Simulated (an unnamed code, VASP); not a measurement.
Sc2SnS: VASP beside the unnamed code

```
Sc Sn S
1.0
     1.77235   -3.06980    0.00000
    -5.31705   -3.06980    0.00000
     0.00000    0.00000   -7.74919
Sc Sn S
4 2 2
Direct
  0.50000 0.83333 0.80608
  0.00000 0.33333 0.80608
  0.00000 0.66667 0.19392
  0.50000 0.16667 0.19392
  0.00000 0.00000 0.50000
  0.50000 0.50000 0.50000
  0.00000 0.00000 0.00000
  0.50000 0.50000 0.00000
```

Alike in both runs: task single point; functional PBE; k mesh 6 × 4 × 4; occupations gaussian, width 0.2 eV; no spin polarisation.

|  | VASP | unnamed code |
| --- | --- | --- |
| version | VASP 6.6.1 | unnamed code |
| potentials or method | VASP PAW PBE potentials, release 64 (Sc_sv, Sn_d, S), cutoff 520 eV | scalar-relativistic, plane waves, PAW |
| valence electrons in the cell | 84 | 84 |

|  | VASP | unnamed code | unnamed code less VASP |
| --- | --- | --- | --- |
| gap on the k mesh at the Fermi level (eV) | none | none | - |
| pressure (GPa) | 0.2 | 0.0 | -0.14 |
| traceless stress, the component that is largest in VASP (GPa) | -0.12 | -0.11 | 0.000 |
| rms of the force components (eV/Å) | 0.022 | 0.010 | -0.0116 |

Atom by atom the forces differ by 0.012 eV/Å (rms over components). A gap of «none» marks a metal or a gap that the smearing closes.

Cost of the runs:

- unnamed code: 22 s of wall time on 1 thread of an Intel Xeon Platinum 8259CL (Skylake/Cascade Lake), started by `dft run input.yaml --threads 1 --pin off --max-ram 3072MiB --backend cpu --events-out ev --progress --plain --runs-dir out`.

Each time is that of a single run on a host shared with other jobs, which can slow it. A time includes anything else that the run computed. The unnamed code was a development build. These times show the scale of the cost.
